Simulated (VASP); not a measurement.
Write the native input for VASP 6.6.1 that does the following.

```
Task                               : single point
Functional                         : PBE0
Potentials or basis                : VASP PAW PBE potentials, release 64 (Sr_sv)
Cutoff                             : 520 eV
k mesh                             : 4 × 4 × 4
Occupations                        : fermi-dirac, width 0.05 eV
Spin                               : no spin polarisation
Dipole correction                  : no
Grid for exact exchange (PRECFOCK) : Normal
Further INCAR settings             : ALGO = Normal; EDIFF = 1e-06; NBANDS = 11
Share of exact exchange            : 0.25
```

The system is Sr.

```
Sr
1.0
     0.00000    3.00123    3.00123
     3.00123    0.00000    3.00123
     3.00123    3.00123    0.00000
Sr
1
Direct
  0.00000 0.00000 0.00000
```

These files were run (other wordings do the same):

POSCAR

```
Sr
1.0
    0.0000000000      3.0012321217      3.0012321217
    3.0012321217      0.0000000000      3.0012321217
    3.0012321217      3.0012321217      0.0000000000
Sr
1
Direct
    0.0000000000      0.0000000000      0.0000000000
```

INCAR.step1

```
PREC = Accurate
ENCUT = 520
EDIFF = 1E-5
ISMEAR = -1
SIGMA = 0.05
LREAL = F
LASPH = T
NELM = 100
ALGO = Normal
ISIF = 2
LWAVE = T
LCHARG = F
GGA = PE
NBANDS = 11
```

INCAR.step2

```
PREC = Accurate
ENCUT = 520
EDIFF = 1E-6
ISMEAR = -1
SIGMA = 0.05
LREAL = F
LASPH = T
NELM = 100
ALGO = Normal
ISIF = 2
LWAVE = F
LCHARG = F
GGA = PE
LHFCALC = T
AEXX = 0.25
PRECFOCK = Normal
ISTART = 1
NBANDS = 11
```

KPOINTS

```
regular mesh
0
Gamma
  4 4 4
```

Potentials or basis: VASP PAW PBE potentials, release 64 (Sr_sv).

Launch:

```sh
$ cat potpaw_PBE.64/Sr_sv/POTCAR > POTCAR
$ cp INCAR.step1 INCAR
$ mpirun -np 1 vasp_std > vasp.out
$ cp INCAR.step2 INCAR
$ mpirun -np 1 vasp_std > vasp.out
```

Results of the run:

The pressure is 1.0 GPa. The band gap on the k mesh is zero (bands 5 and 6 overlap by 0.66 eV).

Caveat: the k points lie up to 0.45 Å⁻¹ apart, too coarse for converged energies and pressures of a metal; the PAW data sets were made with another functional, which shifts forces and pressure a little.

It took 98 s on 1 thread of Intel(R) Xeon(R) Platinum 8488C (Sapphire Rapids) (shared host), peak memory 0.18 GiB.
